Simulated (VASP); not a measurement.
## H: single point with PBE

H:

```
H
1.0
     2.62614    0.02340    0.01422
     0.02340    2.62454   -0.03949
     0.00526   -0.01461    0.99848
H
1
Direct
  0.00000 0.00000 0.50000
```

* Program: VASP 6.6.1
* Task: single point
* Functional: PBE
* Potentials or basis: VASP PAW PBE potentials, release 64 (H)
* Cutoff: 500 eV
* k mesh: 10 × 10 × 26
* Occupations: fermi-dirac, width 0.05 eV
* Spin: no spin polarisation
* Dipole correction: no
* Further INCAR settings: ALGO = Normal; EDIFF = 1e-06; NBANDS = 6

```yaml
Pressure: -0.2 GPa
Band_gap_on_the_k_mesh: zero (an odd number of electrons rules out a gap without spin polarisation)
```

Stress tensor (GPa, compression positive):
```
 2.55  0.05 -0.04
 0.05  2.58  0.12
-0.04  0.12 -5.80
```

Levels at points of the mesh, in eV from the Fermi level:
| k point | band 1 | band 2 | band 3 |
| --- | --- | --- | --- |
| (0.00, 0.00, 0.00) | -10.73 | 10.38 | 16.15 |
| (0.50, 0.00, 0.00) | -9.20 | 2.94 | 17.11 |
| (0.00, 0.50, 0.00) | -9.19 | 2.94 | 17.10 |
| (0.50, 0.50, 0.00) | -7.97 | 6.69 | 7.00 |
| (0.00, 0.00, 0.50) | 22.96 | 30.37 | 45.85 |
| (0.50, 0.00, 0.50) | 23.88 | 32.79 | 40.52 |
| (0.00, 0.50, 0.50) | 23.87 | 32.73 | 40.60 |
| (0.50, 0.50, 0.50) | 24.61 | 34.76 | 44.11 |

It took 40 s on 1 thread of Intel(R) Xeon(R) Platinum 8259CL CPU @ 2.50GHz (Skylake/Cascade Lake), with other jobs on the host, peak memory 0.14 GiB.

Caveat: the stress differs along the axes, from -6 to 3 GPa; an odd number of electrons without spin polarisation forces a metal; a magnetic or distorted state may lie lower.
